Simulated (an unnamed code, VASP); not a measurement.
# SrAgH: VASP beside the unnamed code

```
CELL_PARAMETERS angstrom
4.35644 0.00000 0.00000
-2.17822 3.77279 0.00000
0.00000 0.00000 7.57642
ATOMIC_POSITIONS crystal
Sr 0.00000 0.00000 0.00000
Sr 0.00000 0.00000 0.50000
Ag 0.33330 0.66670 0.25000
Ag 0.66660 0.33330 0.75000
H 0.33330 0.66670 0.75000
H 0.66660 0.33330 0.25000
```

Alike in both runs: task single point; functional PBE0; k mesh 3 × 3 × 2; occupations fermi-dirac, width 0.0453 eV; no spin polarisation.

```csv
,VASP,unnamed code
version,VASP 6.6.1,unnamed code
potentials or method,"VASP PAW PBE potentials, release 64 (Sr_sv, Ag, H)",PAW plane waves
plane-wave cutoff (eV),400,420
valence electrons in the cell,44,60
```

```tsv
	VASP	unnamed code	unnamed code less VASP
pressure (GPa)	0.5	0.8	+0.33
traceless stress, the component that is largest in VASP (GPa)	1.99	2.02	+0.035
rms of the force components (eV/Å)	0.044	0.000	-0.0440
```

Atom by atom the forces differ by 0.044 eV/Å (rms over components). The functional is the same, so the differences come from potentials, cutoffs and numerics. VASP's potentials hold 44 valence electrons a cell and the unnamed code's 60, so a difference there can come from the potentials and not from the codes. The unnamed code's warnings: filled band counts differ across k points, stress exchange threshold loose, stress scf threshold loose, structure snapped to symmetry.

The k mesh is coarse, so the values compare programs but aren't converged.
